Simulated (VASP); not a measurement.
# Zn in VASP: single point with PBEsol+D4

Aim: the single point of Zn with PBEsol+D4.

Program: VASP 6.6.1. These are calculated values, not measurements. Logs are shortened: lines on timing, memory, paths and dates and some standing lists are left out, and cuts for length are marked.

## (1) The cell of the first run

The cell holds a slab with vacuum, 12 atoms: a = 5.413 Å, b = 5.413 Å, c = 24.780 Å, α = 90.00°, β = 90.00°, γ = 120.00°.

## (2) Single point, PBEsol+D4

The input, INCAR:

```
SYSTEM = Zn
PREC = Accurate
ENCUT = 400
EDIFF = 1E-6
ISMEAR = 1
SIGMA = 0.1
LREAL = .FALSE.
LASPH = .TRUE.
NELM = 120
ALGO = Normal
ISIF = 2
LWAVE = .FALSE.
LCHARG = .FALSE.
LDIPOL = .TRUE.
IDIPOL = 3
DIPOL = 0.5 0.5 0.377
GGA = PS
IVDW = 13
NBANDS = 84
GGA_COMPAT = .FALSE.
NELMDL = -8
```

The input, KPOINTS:

```
regular mesh
0
G
  9 9 1
  0 0 0
```

The input, POSCAR:

```
Zn
1.0
    0.0000000285      5.4129557815      0.0000000000
   -4.6877572306     -2.7064778661      0.0000000000
    0.0000000000      0.0000000000     24.7800028504
Zn
12
Direct
    0.1666666667      0.3333333333      0.2824858432
    0.1666666667      0.8333333333      0.2824858432
    0.6666666667      0.3333333333      0.2824858432
    0.6666666667      0.8333333333      0.2824858432
    0.3323684083      0.6681446745      0.3764062967
    0.3333333333      0.1666666667      0.3768960671
    0.8318553255      0.6642237337      0.3764062967
    0.8357762663      0.1676315917      0.3764062967
    0.1635246302      0.3303640553      0.4715582964
    0.1696359447      0.8331605749      0.4715582964
    0.6668394251      0.3364753698      0.4715582964
    0.6666666667      0.8333333333      0.4677009093
```

Potentials or basis: VASP PAW PBE potentials, release 64 (Zn).

On the command line:

```
$ cat potpaw_PBE.64/Zn/POTCAR > POTCAR
$ mpirun -np 1 vasp_std > vasp.out
```

OUTCAR:

```text
SYSTEM = Zn
   PREC = Accurate
   ENCUT = 400
   EDIFF = 1E-6
   ISMEAR = 1
   LREAL = .FALSE.
   LASPH = .TRUE.
   NELM = 120
   ISIF = 2
   GGA = PS
   IVDW = 13
   NELMDL = -8

 ion  position               nearest neighbor table
   1  0.167  0.333  0.282-   4 2.71   4 2.71   3 2.71   3 2.71   2 2.71   2 2.71   8 2.80   5 2.81
                             6 2.81
   2  0.167  0.833  0.282-   3 2.71   3 2.71   4 2.71   4 2.71   1 2.71   1 2.71   5 2.80   7 2.81
                             6 2.81
   3  0.667  0.333  0.282-   2 2.71   2 2.71   1 2.71   1 2.71   4 2.71   4 2.71   7 2.80   8 2.81
                             6 2.81
   4  0.667  0.833  0.282-   1 2.71   1 2.71   2 2.71   2 2.71   3 2.71   3 2.71   5 2.81   8 2.81
                             7 2.81
   5  0.332  0.668  0.376-   6 2.70   8 2.70   7 2.70   8 2.71   7 2.71   6 2.72  12 2.75   2 2.80
                             4 2.81   1 2.81  10 2.81   9 2.84
   6  0.333  0.167  0.377-   8 2.70   7 2.70   5 2.70   5 2.72   7 2.72   8 2.72   1 2.81   3 2.81
                             2 2.81   9 2.82  11 2.82  10 2.82
   7  0.832  0.664  0.376-   6 2.70   5 2.70   8 2.70   5 2.71   8 2.71   6 2.72  12 2.75   3 2.80
                             4 2.81   2 2.81  11 2.81  10 2.84
   8  0.836  0.168  0.376-   6 2.70   5 2.70   7 2.70   5 2.71   7 2.71   6 2.72  12 2.75   1 2.80
                             4 2.81   3 2.81   9 2.81  11 2.84
   9  0.164  0.330  0.472-  12 2.69  11 2.71  10 2.71  11 2.71  10 2.71  12 2.72   8 2.81   6 2.82
                             5 2.84
  10  0.170  0.833  0.472-  12 2.69  11 2.71   9 2.71  11 2.71   9 2.71  12 2.72   5 2.81   6 2.82
                             7 2.84
  11  0.667  0.336  0.472-  12 2.69  10 2.71   9 2.71  10 2.71   9 2.71  12 2.72   7 2.81   6 2.82
                             8 2.84
  12  0.667  0.833  0.468-  11 2.69   9 2.69  10 2.69  10 2.72   9 2.72  11 2.72   5 2.75   8 2.75
                             7 2.75

  LATTYP: Found a hexagonal cell.
 ALAT       =     5.4129557815
 C/A-ratio  =     4.5779060186

  Lattice vectors:

 A1 = (   0.0000000285,   5.4129557815,   0.0000000000)
 A2 = (  -4.6877572306,  -2.7064778661,   0.0000000000)
 A3 = (   0.0000000000,   0.0000000000,  24.7800028504)

Analysis of symmetry for initial positions (statically):
=====================================================================
 Subroutine PRICEL returns:
 Original cell was already a primitive cell.

 Routine SETGRP: Setting up the symmetry group for a
 hexagonal supercell.

 Subroutine GETGRP returns: Found  3 space group operations
 (whereof  1 operations were pure point group operations)
 out of a pool of 24 trial point group operations.

The static configuration has the point symmetry C_1 .
 The point group associated with its full space group is C_3 .
[... 147 lines left out ...]
  Thomas-Fermi vector in A             =   2.134035
   LORBIT       =      0    0 simple, 1 ext, 2 COOP (PROOUT), +10 PAW based schemes
   GGA     = PS    functional components
   LHFCALC =     F    Hartree Fock is set to
   AEXX    =    0.0000 exact exchange contribution
   IVDW    =    13    specifies the selected vdW correction
   LEPSILON=     F    determine dielectric tensor
   LRPA    =     F    only Hartree local field effects (RPA)
 non-spin polarized calculation
 Methfessel and Paxton  Order N= 1 SIGMA  =   0.10
  energy-cutoff  :      400.00
  volume of cell :      628.78
 maximum number of plane-waves:     11475
   NGX = 17   NGY = 17   NGZ = 81

 dipolmoment           0.000000      0.000000      0.000000 electrons x Angstroem

 number of electron     143.9999789 magnetization

 dipolmoment           0.000000      0.000000     -0.000216 electrons x Angstroem

 Free energy of the ion-electron system (eV)
  ---------------------------------------------------
  ext. energy  EPLUGINS =         0.00000000
  ---------------------------------------------------
  free energy    TOTEN  =       -16.93394411 eV

  energy without entropy =      -16.92808258  energy(sigma->0) =      -16.93199027

 E-fermi :  -2.1401     XC(G=0):  -4.0508

 val. band max:       -2.1528942398   @ k =   0.3333   0.0000   0.0000
 cond. band min:      -2.1246367669   @ k =   0.3333   0.0000   0.0000
 fundamental gap:      0.0282574729
 Fermi energy:        -2.1401204981

 k-point     1 :       0.0000    0.0000    0.0000
  band No.  band energies     occupation
      1     -12.2395      2.00000
      2     -10.8754      2.00000
      3     -10.6741      2.00000
      4     -10.5855      2.00000
      5     -10.5783      2.00000
      6     -10.5783      2.00000
[... 1294 lines left out ...]
     83       2.1487      0.00000
     84       2.5121      0.00000

------------------------ aborting loop because EDIFF is reached ----------------------------------------

 vacuum level on the upper side and lower side of the slab       (xc-potential included)        -0.007        -0.006

  DFT-D4 for vdW energy calculation

  Edisp (eV):   -1.50972

  FORCE on cell =-STRESS in cart. coord.  units (eV):
  Direction    XX          YY          ZZ          XY          YZ          ZX
  --------------------------------------------------------------------------------------
  -------------------------------------------------------------------------------------
  Total     -15.10186   -15.10186    -1.11117     0.00000     0.00000    -0.00000
  in kB     -38.48044   -38.48044    -2.83133     0.00000     0.00000    -0.00000
  external pressure =      -26.60 kB  Pullay stress =        0.00 kB

 VOLUME and BASIS-vectors are now :
 -----------------------------------------------------------------------------
  energy-cutoff  :      400.00
  volume of cell :      628.78
      direct lattice vectors                 reciprocal lattice vectors
     0.000000029  5.412955782  0.000000000    -0.106660813  0.184741949  0.000000000
    -4.687757231 -2.706477866  0.000000000    -0.213321628  0.000000001  0.000000000
     0.000000000  0.000000000 24.780002850     0.000000000  0.000000000  0.040355120

 POSITION                                       TOTAL-FORCE (eV/Angst)
 -----------------------------------------------------------------------------------
     -1.56259      0.00000      7.00000         0.001740      0.008262      0.017964
     -3.90646     -1.35324      7.00000        -0.008025     -0.002624      0.017964
     -1.56259      2.70648      7.00000         0.006285     -0.005638      0.017964
     -3.90646      1.35324      7.00000        -0.000000     -0.000000      0.030447
     -3.13210     -0.00922      9.32735         0.025542      0.012850      0.000611
     -0.78129      1.35324      9.33949        -0.000000      0.000000     -0.017040
     -3.11372      2.70509      9.32735        -0.023900      0.015695      0.000611
     -0.78582      4.07033      9.32735        -0.001642     -0.028545      0.000611
     -1.54867     -0.00897     11.68522        -0.035580      0.018074     -0.053495
     -3.90565     -1.33670     11.68522         0.002137     -0.039850     -0.053495
     -1.57731      2.69891     11.68522         0.033443      0.021776     -0.053495
     -3.90646      1.35324     11.58963        -0.000000      0.000000      0.091352
 -----------------------------------------------------------------------------------
    total drift:                               -0.000004      0.000003      0.010664

  FREE ENERGIE OF THE ION-ELECTRON SYSTEM (eV)
  ---------------------------------------------------
  free  energy   TOTEN  =       -18.4436605191 eV

  energy  without entropy=      -18.4377989888  energy(sigma->0) =      -18.44170668

 vacuum level on the upper side and lower side of the slab         2.075         2.077
```

OSZICAR:

```text
N       E                     dE             d eps       ncg     rms          rms(c)
DAV:   1     0.839485216578E+03    0.83949E+03   -0.58984E+04  2552   0.150E+03
DAV:   2     0.589607287552E+02   -0.78052E+03   -0.75680E+03  2560   0.366E+02
DAV:   3    -0.165510518748E+02   -0.75512E+02   -0.74390E+02  2772   0.137E+02
[... 19 lines left out ...]
DAV:  23    -0.169339340907E+02   -0.87785E-05   -0.69144E-07  1756   0.845E-03    0.679E-04
DAV:  24    -0.169339390070E+02   -0.49163E-05   -0.23386E-07  1672   0.619E-03    0.576E-04
DAV:  25    -0.169339424139E+02   -0.34068E-05   -0.17463E-07  1680   0.436E-03    0.557E-04
DAV:  26    -0.169339436788E+02   -0.12650E-05   -0.50031E-08  1572   0.277E-03    0.308E-04
DAV:  27    -0.169339441139E+02   -0.43508E-06   -0.19281E-08  1560   0.119E-03
   1 F= -.18443661E+02 E0= -.18441707E+02  d E =-.586153E-02
```

stdout:

```text
POSCAR found type information on POSCAR Zn
 POSCAR found :  1 types and      12 ions
 scaLAPACK will be used
 -----------------------------------------------------------------------------
|                                                                             |
|                                                                             |
|     You enforced a specific xc type in the INCAR file but a different       |
|     I HOPE YOU KNOW WHAT YOU ARE DOING!                                     |
|                                                                             |
 -----------------------------------------------------------------------------

 LDA part: xc-table for (Slater+PW92), standard interpolation
 POSCAR, INCAR and KPOINTS ok, starting setup
 FFT: planning ... GRIDC
 FFT: planning ... GRID_SOFT
 FFT: planning ... GRID
 WAVECAR not read
 entering main loop
```

Run time: 39 min. Hardware: 1 thread of Intel Xeon 8259CL, shared host; peak memory 0.69 GiB.

What came out:

| Property | Result |
| --- | --- |
| Free energy | -18.4437 eV |
| Largest force | 0.091 eV/Å |
| Band gap on the k mesh | zero (bands 72 and 73 overlap by 1.74 eV) |
| Dispersion energy per atom | -0.126 eV |

Forces on the atoms (eV/Å):
```
Zn   0.002  0.008  0.018
Zn  -0.008 -0.003  0.018
Zn   0.006 -0.006  0.018
Zn   0.000  0.000  0.030
Zn   0.026  0.013  0.001
Zn   0.000  0.000 -0.017
Zn  -0.024  0.016  0.001
Zn  -0.002 -0.029  0.001
Zn  -0.036  0.018 -0.053
Zn   0.002 -0.040 -0.053
Zn   0.033  0.022 -0.053
Zn   0.000  0.000  0.091
```

Levels at points of the mesh, in eV from the Fermi level:
```tsv
k point	band 68	band 69	band 70	band 71	band 72	band 73	band 74	band 75	band 76	band 77
(0.00, 0.00, 0.00)	-2.14	-2.14	-1.95	-1.48	-1.48	-1.46	0.19	0.19	0.19	1.66
```

Caveat: the PAW data sets were made with another functional, which shifts forces and pressure a little.

The gap in the log of VASP goes by the Fermi energy; the results here count the filled bands.